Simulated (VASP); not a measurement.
Write the native input for VASP 6.6.1 that does the following.

```yaml
Task: single point
Functional: PBE
Potentials_or_basis: VASP PAW PBE potentials, release 64 (P, Sb, B)
Cutoff: 500 eV
k_mesh: 8 × 8 × 8
Occupations: gaussian, width 0.01 eV
Spin: no spin polarisation
Dipole_correction: no
Further_INCAR_settings: ALGO = Normal; EDIFF = 1e-06; NBANDS = 16
```

The structure of B2SbP lies in POSCAR:

```
B2SbP
1.0
    1.7396244011      1.0043726163      5.7084520596
   -1.7396244011      1.0043726163      5.7084520596
    0.0000000000     -2.0087452325      5.7084520596
P Sb B
1 1 2
Direct
    0.0021278298      0.0021278298      0.0021278298
    0.4992305513      0.4992305513      0.4992305513
    0.6333716259      0.6333716259      0.6333716259
    0.1152699930      0.1152699930      0.1152699930
```

The input as run:

INCAR

```
ALGO = Normal
EDIFF = 1E-6
ENCUT = 500
GGA = PE
GGA_COMPAT = False
ISIF = 2
ISMEAR = 0
LASPH = True
LCHARG = False
LREAL = False
LWAVE = False
NBANDS = 16
NELM = 120
PREC = Accurate
SIGMA = 0.01
```

KPOINTS

```
k-points
0
Gamma
  8 8 8
```

Potentials or basis: VASP PAW PBE potentials, release 64 (P, Sb, B).

Run with:

```sh
$ cat potpaw_PBE.64/P/POTCAR potpaw_PBE.64/Sb/POTCAR potpaw_PBE.64/B/POTCAR > POTCAR
$ mpirun -np 1 vasp_std > vasp.out
```

It gave:

```yaml
Pressure: 0.4 GPa
Largest_force: 0.085 eV/Å
Band_gap_on_the_k_mesh: 0.42 eV (least direct gap 1.43 eV)
```

Caveat: semilocal functionals underestimate gaps, and a narrow one can read as zero; spin-orbit coupling is left out, which moves the levels of the heavy elements.

Wall time 2.9 min on 1 thread of Intel Xeon 8481C (shared host), peak memory 0.34 GiB.
